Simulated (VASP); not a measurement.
# CaSi3N2 (P-6m2) in VASP: further runs

CaSi3N2 is run at these levels: PBE; tasks: single point.

All numbers are computed with VASP 6.6.1; they aren't measurements. Logs are shortened: lines on timing, memory, paths and dates and some standing lists are left out, and cuts for length are marked.

### Step 1. The cell of the first run

It takes space group P-6m2 (No. 187, hexagonal). Conventional cell: a = 3.772 Å, b = 3.772 Å, c = 7.923 Å, α = 90.00°, β = 90.00°, γ = 120.00°. Within 3.0 Å of Ca (site symmetry -6m2) lie 3 Si at 2.18 Å and 6 N at 2.93 Å. Si (site symmetry -6m2) has 3 Si at 2.18 Å and 6 N at 2.96 Å within 3.0 Å. Within 3.0 Å of Si (site symmetry -6m2) lie 3 Ca at 2.18 Å and 6 N at 2.93 Å. Within 3.0 Å of Si (site symmetry -6m2) lie 3 Si at 2.18 Å and 6 N at 2.96 Å. N (site symmetry 3m) has 9 Si at 2.93 to 2.96 Å and 3 Ca at 2.93 Å and 8 N at 3.77 to 4.00 Å within 4.0 Å.

The cell was generated, and may not be a known phase.

### Step 2. Single point, PBE, collinear spin, ferromagnetic start

Contents of INCAR:

```
PREC     = Accurate       # precision mode
ENCUT    = 600            # plane-wave cutoff, eV
EDIFF    = 1E-6           # SCF threshold, eV
ISMEAR   = 0              # smearing method
SIGMA    = 0.1            # smearing width, eV
LREAL    = False          # projectors in reciprocal space
LASPH    = True           # aspherical terms in the spheres
NELM     = 200            # most SCF steps
ALGO     = Normal         # electronic algorithm
ISIF     = 2              # what is computed and relaxed
LWAVE    = False          # write WAVECAR
LCHARG   = False          # write CHGCAR
ISPIN    = 2              # spin polarisation
MAGMOM   = 0 0 0 0 1 1    # initial moments
LORBIT   = 11             # projections on sites
GGA      = PE             # functional
NBANDS   = 29             # bands
GGA_COMPAT= False
```

Contents of KPOINTS:

```
regular mesh
0
Gamma
  6 6 2
```

Contents of POSCAR:

```
CaSi3N2
1.0
    3.7722426500      0.0000000000      0.0000000000
   -1.8861213200      3.2668579600      0.0000000000
    0.0000000000      0.0000000000      7.9232653300
Ca Si N
1 3 2
Direct
    0.0000000000      0.0000000000      0.0000000000
    0.0000000000      0.0000000000      0.5000000000
    0.3333333300      0.6666666700      0.0000000000
    0.3333333300      0.6666666700      0.5000000000
    0.6666666700      0.3333333300      0.2478670000
    0.6666666700      0.3333333300      0.7521330000
```

Potentials or basis: VASP PAW PBE potentials, release 64 (Ca_sv, Si, N).

Started as:

```
> cat potpaw_PBE.64/Ca_sv/POTCAR potpaw_PBE.64/Si/POTCAR potpaw_PBE.64/N/POTCAR > POTCAR
> mpirun -np 1 vasp_std > vasp.out
```

OUTCAR:

```text
PREC = Accurate
   ENCUT = 600
   EDIFF = 1E-6
   ISMEAR = 0
   LREAL = False
   LASPH = True
   NELM = 200
   ISIF = 2
   ISPIN = 2
   LORBIT = 11
   GGA = PE

 ion  position               nearest neighbor table
   1  0.000  0.000  0.000-   3 2.18   3 2.18   3 2.18
   2  0.000  0.000  0.500-   4 2.18   4 2.18   4 2.18
   3  0.333  0.667  0.000-   1 2.18   1 2.18   1 2.18
   4  0.333  0.667  0.500-   2 2.18   2 2.18   2 2.18
   5  0.667  0.333  0.248-
   6  0.667  0.333  0.752-

  LATTYP: Found a hexagonal cell.
 ALAT       =     3.7722426500
 C/A-ratio  =     2.1004124244

  Lattice vectors:

 A1 = (   3.7722426500,   0.0000000000,   0.0000000000)
 A2 = (  -1.8861213200,   3.2668579600,   0.0000000000)
 A3 = (   0.0000000000,   0.0000000000,   7.9232653300)

Analysis of symmetry for initial positions (statically):
=====================================================================
 Subroutine PRICEL returns:
 Original cell was already a primitive cell.

 Routine SETGRP: Setting up the symmetry group for a
 hexagonal supercell.

 Subroutine GETGRP returns: Found 12 space group operations
 (whereof 12 operations were pure point group operations)
 out of a pool of 24 trial point group operations.

The static configuration has the point symmetry D_3h.

Analysis of symmetry for dynamics (positions and initial velocities):
=====================================================================
 Subroutine PRICEL returns:
 Original cell was already a primitive cell.

 Routine SETGRP: Setting up the symmetry group for a
 hexagonal supercell.

 Subroutine GETGRP returns: Found 12 space group operations
 (whereof 12 operations were pure point group operations)
 out of a pool of 24 trial point group operations.

The dynamic configuration has the point symmetry D_3h.

Analysis of structural, dynamic, and magnetic symmetry:
=====================================================================
 Subroutine PRICEL returns:
 Original cell was already a primitive cell.

 Routine SETGRP: Setting up the symmetry group for a
 hexagonal supercell.

 Subroutine GETGRP returns: Found 12 space group operations
 (whereof 12 operations were pure point group operations)
 out of a pool of 24 trial point group operations.

The overall configuration has the point symmetry D_3h.

 Subroutine INISYM returns: Found 12 space group operations
 (whereof 12 operations are pure point group operations),
 and found     1 'primitive' translations

----------------------------------------------------------------------------------------

                                     Primitive cell

  volume of cell :      97.6414

  direct lattice vectors                    reciprocal lattice vectors
     3.772242650  0.000000000  0.000000000     0.265094293  0.153052261  0.000000000
    -1.886121320  3.266857960  0.000000000     0.000000000  0.306104524  0.000000000
     0.000000000  0.000000000  7.923265330     0.000000000  0.000000000  0.126210591

  length of vectors
     3.772242650  3.772242644  7.923265330     0.306104523  0.306104524  0.126210591

  position of ions in fractional coordinates (direct lattice)
     0.000000000  0.000000000  0.000000000
     0.000000000  0.000000000  0.500000000
     0.333333330  0.666666670  0.000000000
     0.333333330  0.666666670  0.500000000
     0.666666670  0.333333330  0.247867000
     0.666666670  0.333333330  0.752133000

  ion indices of the primitive-cell ions
   primitive index   ion index
                 1           1
                 2           2
                 3           3
                 4           4
                 5           5
                 6           6

----------------------------------------------------------------------------------------

 KPOINTS: regular mesh

Automatic generation of k-mesh.
 Grid dimensions read from file:
 generate k-points for:    6    6    2

 Generating k-lattice:

  Cartesian coordinates                     Fractional coordinates (reciprocal lattice)
     0.044182382  0.025508710  0.000000000     0.166666667  0.000000000  0.000000000
     0.000000000  0.051017421  0.000000000     0.000000000  0.166666667  0.000000000
     0.000000000  0.000000000  0.063105296     0.000000000  0.000000000  0.500000000

  Length of vectors
     0.051017421  0.051017421  0.063105296

  Shift w.r.t. Gamma in fractional coordinates (k-lattice)
     0.000000000  0.000000000  0.000000000

 Subroutine IBZKPT returns following result:
 ===========================================

 Found     14 irreducible k-points:

 Following reciprocal coordinates:
            Coordinates               Weight
  0.000000  0.000000  0.000000      1.000000
  0.166667 -0.000000  0.000000      6.000000
  0.333333  0.000000  0.000000      6.000000
  0.500000 -0.000000  0.000000      3.000000
  0.166667  0.166667  0.000000      6.000000
  0.333333  0.166667  0.000000     12.000000
  0.333333  0.333333  0.000000      2.000000
  0.000000  0.000000  0.500000      1.000000
  0.166667 -0.000000  0.500000      6.000000
  0.333333  0.000000  0.500000      6.000000
  0.500000 -0.000000  0.500000      3.000000
  0.166667  0.166667  0.500000      6.000000
  0.333333  0.166667  0.500000     12.000000
  0.333333  0.333333  0.500000      2.000000
   k-points           NKPTS =     14   k-points in BZ     NKDIM =     14   number of bands    NBANDS=     29
   number of dos      NEDOS =    301   number of ions     NIONS =      6
   total plane-waves  NPLWV =  57600
   dimension x,y,z NGX =    30 NGY =   30 NGZ =   64
   dimension x,y,z NGXF=    60 NGYF=   60 NGZF=  128
   ions per type =               1   3   2
   NGX,Y,Z   is equivalent  to a cutoff of  13.22, 13.22, 13.43 a.u.
   NGXF,Y,Z  is equivalent  to a cutoff of  26.44, 26.44, 26.86 a.u.
 SYSTEM =  unknown system
   PREC   = accura    normal or accurate (medium, high low for compatibility)
   ISTART =      0    job   : 0-new  1-cont  2-samecut
   ICHARG =      2    charge: 1-file 2-atom 10-const
   ISPIN  =      2    spin polarized calculation?
   LNONCOLLINEAR =      F non collinear calculations
   LSORBIT =      F    spin-orbit coupling
   LASPH  =      T    aspherical Exc in radial PAW
   ENCUT  =  600.0 eV  44.10 Ry    6.64 a.u.   7.53  7.53 15.82*2*pi/ulx,y,z
   NELM   =    200;   NELMIN=  2; NELMDL= -5     # of ELM steps
   EDIFF  = 0.1E-05   stopping-criterion for ELM
   LREAL  =      F    real-space projection
   EDIFFG = 0.1E-04   stopping-criterion for IOM
   NSW    =      0    number of steps for IOM
   IBRION =     -1    ionic relax: 0-MD 1-quasi-New 2-CG
   NFREE  =      0    steps in history (QN), initial steepest desc. (CG)
   ISIF   =      2    stress and relaxation
   ISYM   =      2    0-nonsym 1-usesym 2-fastsym
   POTIM  = 0.5000    time-step for ionic-motion
   TEBEG  =    0.0;   TEEND  =   0.0 temperature during run
   PSTRESS=    0.0 pullay stress
   NELECT =      32.0000    total number of electrons
   NUPDOWN=      -1.0000    fix difference up-down
   EMIN   =  10.00;   EMAX   =-10.00  energy-range for DOS
   EFERMI =   0.00;   METHOD = LEGACY
   ISMEAR =     0;   SIGMA  =   0.10  broadening in eV -4-tet -1-fermi 0-gaus
   EFERMI_NEDOS =   21; number of points for ismear=-14 and -15
   IALGO  =     38    algorithm
   IMIX   =      4    mixing-type and parameters
     AMIX     =   0.40;   BMIX     =  1.00
     AMIX_MAG =   1.60;   BMIX_MAG =  1.00
  volume/ion in A,a.u.               =      16.27       109.82
  Fermi-wavevector in a.u.,A,eV,Ry     =   1.128704  2.132942 17.333457  1.273973
  Thomas-Fermi vector in A             =   2.265395
   LORBIT       =     11    0 simple, 1 ext, 2 COOP (PROOUT), +10 PAW based schemes
   GGA     = PE    functional components
   LHFCALC =     F    Hartree Fock is set to
   AEXX    =    0.0000 exact exchange contribution
   IVDW    =     0    specifies the selected vdW correction
   LEPSILON=     F    determine dielectric tensor
   LRPA    =     F    only Hartree local field effects (RPA)
 spin polarized calculation
 Gauss-broadening in eV      SIGMA  =   0.10
  energy-cutoff  :      600.00
  volume of cell :       97.64
 maximum number of plane-waves:      3289
   NGX = 15   NGY = 15   NGZ = 31

 number of electron      32.0000000 magnetization       0.0713374

 Free energy of the ion-electron system (eV)
  ---------------------------------------------------
  ext. energy  EPLUGINS =         0.00000000
  ---------------------------------------------------
  free energy    TOTEN  =       -21.50401027 eV

  energy without entropy =      -21.48973228  energy(sigma->0) =      -21.49687127

 E-fermi :   4.5738     XC(G=0): -10.0254

 val. band max:        4.5477379177   @ k =   0.1667   0.1667   0.0000
 cond. band min:       4.5834845520   @ k =   0.3333   0.0000   0.5000
 fundamental gap:      0.0357466343
 Fermi energy:         4.5737720612

 spin component 1

 k-point     1 :       0.0000    0.0000    0.0000
  band No.  band energies     occupation
      1     -35.3505      1.00000
      2     -16.8269      1.00000
      3     -16.8269      1.00000
      4     -16.1978      1.00000
      5      -8.5301      1.00000
      6      -7.5747      1.00000
[... 20 lines left out ...]
     27      11.8316      0.00000
     28      12.4030      0.00000

 k-point     2 :       0.1667   -0.0000    0.0000
  band No.  band energies     occupation
      1     -35.3428      1.00000
      2     -16.9245      1.00000
      3     -16.8455      1.00000
      4     -16.1844      1.00000
      5      -8.2989      1.00000
      6      -7.5030      1.00000
[... 364 lines left out ...]
 k-point    14 :       0.3333    0.3333    0.5000
  band No.  band energies     occupation
      1     -35.3159      1.00000
      2     -17.1370      1.00000
      3     -17.0236      1.00000
      4     -16.1373      1.00000
      5      -7.3437      1.00000
      6      -7.2436      1.00000
[... 20 lines left out ...]
     27      11.1367      0.00000
     28      11.5148      0.00000
 Fermi energy:         4.5737720612

 spin component 2

 k-point     1 :       0.0000    0.0000    0.0000
  band No.  band energies     occupation
      1     -35.3549      1.00000
      2     -16.8327      1.00000
      3     -16.8327      1.00000
      4     -16.2001      1.00000
      5      -8.4927      1.00000
      6      -7.5161      1.00000
[... 20 lines left out ...]
     27      11.8170      0.00000
     28      12.3955      0.00000

 k-point     2 :       0.1667   -0.0000    0.0000
  band No.  band energies     occupation
      1     -35.3472      1.00000
      2     -16.9306      1.00000
      3     -16.8514      1.00000
      4     -16.1867      1.00000
      5      -8.2582      1.00000
      6      -7.4434      1.00000
[... 364 lines left out ...]
 k-point    14 :       0.3333    0.3333    0.5000
  band No.  band energies     occupation
      1     -35.3203      1.00000
      2     -17.1436      1.00000
      3     -17.0297      1.00000
      4     -16.1397      1.00000
      5      -7.2822      1.00000
      6      -7.1809      1.00000
[... 20 lines left out ...]
     27      11.1339      0.00000
     28      11.5278      0.00000
 [bands above 28 left out]

------------------------ aborting loop because EDIFF is reached ----------------------------------------

  FORCE on cell =-STRESS in cart. coord.  units (eV):
  Direction    XX          YY          ZZ          XY          YZ          ZX
  --------------------------------------------------------------------------------------
  -------------------------------------------------------------------------------------
  Total       18.4775003     18.4775002    -16.3071121      0.0000000      0.0000000     -0.0000000
  in kB      303.1933890    303.1933882   -267.5799491      0.0000005      0.0000000     -0.0000000
  external PRESSURE =     112.9356094 kB  Pullay stress =       0.0000000 kB

 VOLUME and BASIS-vectors are now :
 -----------------------------------------------------------------------------
  energy-cutoff  :      600.00
  volume of cell :       97.64
      direct lattice vectors                 reciprocal lattice vectors
     3.772242650  0.000000000  0.000000000     0.265094293  0.153052261  0.000000000
    -1.886121320  3.266857960  0.000000000     0.000000000  0.306104524  0.000000000
     0.000000000  0.000000000  7.923265330     0.000000000  0.000000000  0.126210591

 POSITION                                       TOTAL-FORCE (eV/Angst)
 -----------------------------------------------------------------------------------
      0.00000      0.00000      0.00000        -0.000000      0.000000      0.000000
      0.00000      0.00000      3.96163        -0.000000      0.000000      0.000000
     -0.00000      2.17791      0.00000        -0.000000      0.000000      0.000000
     -0.00000      2.17791      3.96163        -0.000000      0.000000      0.000000
      1.88612      1.08895      1.96392         0.000000     -0.000000     -1.859628
      1.88612      1.08895      5.95935        -0.000000     -0.000000      1.859628
 -----------------------------------------------------------------------------------
    total drift:                               -0.000028      0.000016     -0.000000

  FREE ENERGIE OF THE ION-ELECTRON SYSTEM (eV)
  ---------------------------------------------------
  free  energy   TOTEN  =       -21.5040102683 eV

  energy  without entropy=      -21.4897322781  energy(sigma->0) =      -21.49687127

 total charge

# of ion       s       p       d       tot
------------------------------------------
    1        2.089   5.870   0.728   8.687
    2        0.807   0.895   0.000   1.702
    3        1.020   0.719   0.000   1.739
    4        0.811   0.890   0.000   1.701
    5        1.331   2.014   0.000   3.344
    6        1.331   2.014   0.000   3.344
--------------------------------------------------
tot          7.387  12.401   0.728  20.517

 magnetization (x)

# of ion       s       p       d       tot
------------------------------------------
    1       -0.001  -0.001  -0.004  -0.005
    2       -0.000   0.003   0.000   0.003
    3        0.000  -0.009   0.000  -0.009
    4       -0.000   0.003   0.000   0.003
    5        0.001   0.031   0.000   0.031
    6        0.001   0.031   0.000   0.031
--------------------------------------------------
tot          0.001   0.057  -0.004   0.054
```

Run time: 2.2 min. Hardware: 1 thread of Intel Xeon (Emerald Rapids), shared host; peak memory 0.32 GiB.

Results:

```yaml
Free_energy: -21.5040 eV
Pressure: 11.3 GPa
Largest_force: 1.860 eV/Å
Net_moment: 0.07 μB per cell
Site_moments: Ca -0.01; Si +0.00, -0.01 (each value once); N +0.03 μB
Valence_electrons_inside_the_program's_atomic_spheres: Ca 8.69; Si 1.70, 1.74 (each value once); N 3.34
```

Forces on the atoms (eV/Å):
```
Ca   0.000  0.000  0.000
Si   0.000  0.000  0.000
Si   0.000  0.000  0.000
Si   0.000  0.000  0.000
N    0.000  0.000 -1.860
N    0.000  0.000  1.860
```

Stress tensor (GPa, compression positive):
```
 30.32   0.00   0.00
  0.00  30.32   0.00
  0.00   0.00 -26.76
```

Levels at points of the mesh, in eV from the Fermi level:
Spin up:
```tsv
k point	band 13	band 14	band 15	band 16	band 17	band 18	band 19	band 20
(0.00, 0.00, 0.00)	-1.27	-0.40	-0.23	-0.23	0.16	0.26	0.26	2.71
(0.50, 0.00, 0.00)	-1.37	-0.88	-0.70	-0.16	0.29	0.82	1.98	2.28
(0.00, 0.00, 0.50)	-1.27	-1.14	-0.52	-0.52	0.56	0.56	1.21	2.09
(0.50, 0.00, 0.50)	-2.33	-1.09	-0.88	-0.10	0.79	1.72	1.90	2.34
```
Spin down:
```
           k point  band 14  band 15  band 16  band 17  band 18  band 19
(0.00, 0.00, 0.00)    -0.40    -0.17    -0.17     0.19     0.29     0.29
(0.50, 0.00, 0.00)    -0.82    -0.65    -0.12     0.29     0.82     1.98
(0.00, 0.00, 0.50)    -1.13    -0.46    -0.46     0.61     0.61     1.23
(0.50, 0.00, 0.50)    -1.06    -0.83    -0.05     0.79     1.74     1.90
```

Caveat: the k points lie up to 0.40 Å⁻¹ apart; forces of over 1 eV/Å act on the atoms, so gaps and moduli don't describe the material at rest.

### Step 3. Single point, PBE, collinear spin, ferromagnetic start

This run uses another cell than the first one, of 21.92 Å³/atom.

Contents of INCAR:

```
SYSTEM = CaSi3N2
  ALGO = Normal
  EDIFF = 1E-6
  ENCUT = 600
  GGA = PE
  GGA_COMPAT = .FALSE.
  ISIF = 2
  ISMEAR = 0
  ISPIN = 2
  LASPH = .TRUE.
  LCHARG = .FALSE.
  LORBIT = 11
  LREAL = .FALSE.
  LWAVE = .FALSE.
  MAGMOM = 0 0 0 0 1 1
  NBANDS = 29
  NELM = 200
  PREC = Accurate
  SIGMA = 0.1
```

Contents of KPOINTS:

```
k-points
0
G
  6 6 4
  0 0 0
```

Contents of POSCAR:

```
CaSi3N2
1.0
    5.2949716805      0.0000000000      0.0000000000
   -2.6474858403      4.5855799876      0.0000000000
    0.0000000000      0.0000000000      5.4173571143
Ca Si N
1 3 2
Direct
    0.0000000000      0.0000000000      0.0000000000
    0.0000000000      0.0000000000      0.5000000000
    0.3333333333      0.6666666667      0.0000000000
    0.3333333333      0.6666666667      0.5000000000
    0.6666666667      0.3333333333      0.1037299088
    0.6666666667      0.3333333333      0.8962700912
```

Potentials or basis: VASP PAW PBE potentials, release 64 (Ca_sv, Si, N).

Started as:

```
> cat potpaw_PBE.64/Ca_sv/POTCAR potpaw_PBE.64/Si/POTCAR potpaw_PBE.64/N/POTCAR > POTCAR
> mpirun -np 1 vasp_std > vasp.out
```

It took 5.6 min on 1 thread of Intel Xeon (Emerald Rapids), shared host; peak memory 0.44 GiB.

The run converged. Its results:

| Quantity | Value |
| --- | --- |
| Free energy | -30.2255 eV |
| Pressure | 0.5 GPa |
| Largest force | 1.242 eV/Å |
| Band gap on the k mesh | zero (filled and empty bands overlap) |
| Net moment | 0.01 μB per cell |
| Valence electrons inside the program's atomic spheres | Ca 8.22; Si 1.58, 1.59, 1.49; N 3.84 |

Forces in eV/Å, atoms in the order of the input:
```
Ca   0.000  0.000  0.000
Si   0.000  0.000  0.000
Si   0.000  0.000  0.000
Si   0.000  0.000  0.000
N    0.000  0.000  1.242
N    0.000  0.000 -1.242
```

Stress tensor (GPa, compression positive):
```
-0.09  0.00  0.00
 0.00 -0.09  0.00
 0.00  0.00  1.67
```

Levels at points of the mesh, in eV from the Fermi level:
Spin up:
| k point | band 13 | band 14 | band 15 | band 16 | band 17 | band 18 | band 19 | band 20 |
| --- | --- | --- | --- | --- | --- | --- | --- | --- |
| (0.00, 0.00, 0.00) | -2.85 | -1.80 | -1.80 | 0.66 | 0.66 | 1.00 | 1.24 | 1.24 |
| (0.50, 0.00, 0.00) | -2.89 | -2.00 | -0.80 | -0.05 | 0.69 | 0.80 | 0.87 | 2.04 |
| (0.00, 0.00, 0.50) | -1.37 | -1.37 | -1.16 | -0.43 | -0.43 | 0.45 | 0.45 | 2.19 |
| (0.50, 0.00, 0.50) | -2.07 | -1.82 | -0.27 | -0.12 | 0.10 | 1.20 | 1.73 | 2.26 |
Spin down:
```
           k point  band 14  band 15  band 16  band 17  band 18  band 19
(0.00, 0.00, 0.00)    -1.80    -1.80     0.66     0.66     1.00     1.24
(0.50, 0.00, 0.00)    -2.00    -0.79    -0.05     0.69     0.81     0.88
(0.00, 0.00, 0.50)    -1.37    -1.16    -0.42    -0.42     0.45     0.45
(0.50, 0.00, 0.50)    -1.82    -0.27    -0.11     0.11     1.20     1.73
```

Caveat: the standard files for N, O and F lose accuracy on very short bonds; forces of over 1 eV/Å act on the atoms, so gaps and moduli don't describe the material at rest.

The gap in the log of VASP goes by the Fermi energy; the results here count the filled bands.